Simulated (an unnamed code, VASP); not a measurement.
CuAu: VASP beside the unnamed code

```
CELL_PARAMETERS angstrom
2.81075 0.00000 0.00000
0.00000 2.81075 0.00000
0.00000 0.00000 3.68500
ATOMIC_POSITIONS crystal
Au 0.00000 0.00000 0.00000
Cu 0.50000 0.50000 0.50000
```

Alike in both runs: functional HSE06; k mesh 5 × 5 × 4; occupations fermi-dirac, width 0.05 eV; no spin polarisation.

```csv
,VASP,unnamed code
version,VASP 6.6.1,unnamed code
potentials or method,"VASP PAW PBE potentials, release 64 (Au, Cu)",unnamed-code PAW
plane-wave cutoff (eV),520,420
valence electrons in the cell,22,38
task,single point,band structure
```

```tsv
	VASP	unnamed code	unnamed code less VASP
gap on the k mesh at the Fermi level (eV)	none	none	-
pressure (GPa)	1.9	1.9	-0.02
traceless stress, the component that is largest in VASP (GPa)	-0.25	-0.28	-0.037
```

A gap of «none» marks a metal or a gap that the smearing closes. VASP's potentials hold 22 valence electrons a cell and the unnamed code's 38, so a difference there can come from the potentials and not from the codes.

The k mesh is coarse, so the values compare programs but aren't converged. Spin-orbit coupling is off throughout.

Cost of the runs:

- unnamed code: 39 s of wall time on 1 NVIDIA H100 GPU, with 2 threads of an AMD EPYC 7R13 (Zen 3).

Each run was timed once on a shared host, so it is rough. A run may also have computed things that aren't shown. The unnamed code was a development build.
